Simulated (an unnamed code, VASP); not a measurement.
One calculation of Ni3Ge, two programs

File POSCAR:

```
Ni3Ge
1.0
    3.4921308755      0.0330371922      0.0133476459
    0.0330371922      3.5189143404     -0.0344976617
    0.0133476459     -0.0344976617      3.5199447481
Ni Ge
3 1
Direct
    0.4739496166      0.0232595574      0.5124385135
   -0.0224428142      0.4625648026      0.4958186937
    0.4663278887      0.5002115001     -0.0363427871
   -0.0032233850      0.0275891387     -0.0046931609
```

File INCAR.step1:

```
  PREC = Accurate
  ENCUT = 760
  ISMEAR = 0
  SIGMA = 0.1
  LREAL = False
  LASPH = True
  NELM = 120
  NBANDS = 42
  GGA = PE
  ALGO = Normal
  EDIFF = 1E-5
  LWAVE = True
  LCHARG = False
  GGA_COMPAT = False
```

Contents of INCAR.step2:

```
  PREC = Accurate
  ENCUT = 760
  EDIFF = 1E-6
  ISMEAR = 0
  SIGMA = 0.1
  LREAL = False
  LASPH = True
  NELM = 120
  ALGO = Normal
  ISIF = 2
  LWAVE = False
  LCHARG = True
  METAGGA = R2SCAN
  LMIXTAU = True
  LELF = True
  LVHAR = True
  NBANDS = 42
  ISTART = 1
  GGA_COMPAT = False
```

KPOINTS

```
Automatic mesh
0
Gamma
  2 2 2
```

Input for the unnamed code:

```yaml
crystal:
  lattice:
    - [3.4921308755, 0.0330371922, 0.0133476459]
    - [0.0330371922, 3.5189143404, -0.0344976617]
    - [0.0133476459, -0.0344976617, 3.5199447481]
  atoms:
    - { symbol: Ni, position: [0.4739496166, 0.0232595574, 0.5124385135] }
    - { symbol: Ni, position: [-0.0224428142, 0.4625648026, 0.4958186937] }
    - { symbol: Ni, position: [0.4663278887, 0.5002115001, -0.0363427871] }
    - { symbol: Ge, position: [-0.003223385, 0.0275891387, -0.0046931609] }
basis:
  ecutwfc: 500
kpoints:
  mp_grid: { grid: [2, 2, 2] }
hamiltonian:
  xc: r2scan
scf:
  occupations: { method: gaussian, width: 0.1 }
output:
  forces: true
  stress: true
  eigenvalues: true
```

Change from the starting cell: kmesh displaced: [2, 2, 2] Gamma-centred.

Alike in both runs: task single point; functional r2SCAN; k mesh 2 × 2 × 2; occupations gaussian, width 0.1 eV; no spin polarisation.

```csv
,VASP,unnamed code
version,VASP 6.6.1,unnamed code
potentials or method,"VASP PAW PBE potentials, release 64 (Ni_sv_GW, Ge_d), cutoff 760 eV","scalar-relativistic, plane waves, PAW"
valence electrons in the cell,68,68
```

VASP gave:

| Quantity | Value |
| --- | --- |
| gap on the k mesh at the Fermi level (eV) | none |
| pressure (GPa) | 7.4 |
| traceless stress, the component that is largest in VASP (GPa) | 4.42 |
| rms of the force components (eV/Å) | 1.475 |

Q: Which values does the unnamed code return?

A: gap on the k mesh at the Fermi level (eV): none; pressure (GPa): 8.0; traceless stress, the component that is largest in VASP (GPa): 4.38; rms of the force components (eV/Å): 1.470.

VASP's potentials were made for PBE, not for r2SCAN. Atom by atom the forces differ by 0.009 eV/Å (rms over components). A gap of «none» marks a metal or a gap that the smearing closes.

The k mesh is coarse, so the values compare programs but aren't converged.

Cost of the runs:

|  | unnamed code | VASP |
| --- | --- | --- |
| wall time | 3.4 s | not given |
| run on | 1 thread | 1 core |
| processor | Intel Xeon 6975P-C (Granite Rapids) | AMD EPYC 7R13 (Zen 3) |
| launch command | `dft run input.yaml --threads 1 --pin off --max-ram 2560MiB --backend cpu --events-out ev --progress --plain --runs-dir out` | `mpirun -np 1 vasp_std > vasp.out` |

Each run was timed once on a host shared with other jobs, which can slow it. A run may also have computed things that aren't shown. The unnamed code was a development build. These times show the scale of the cost.
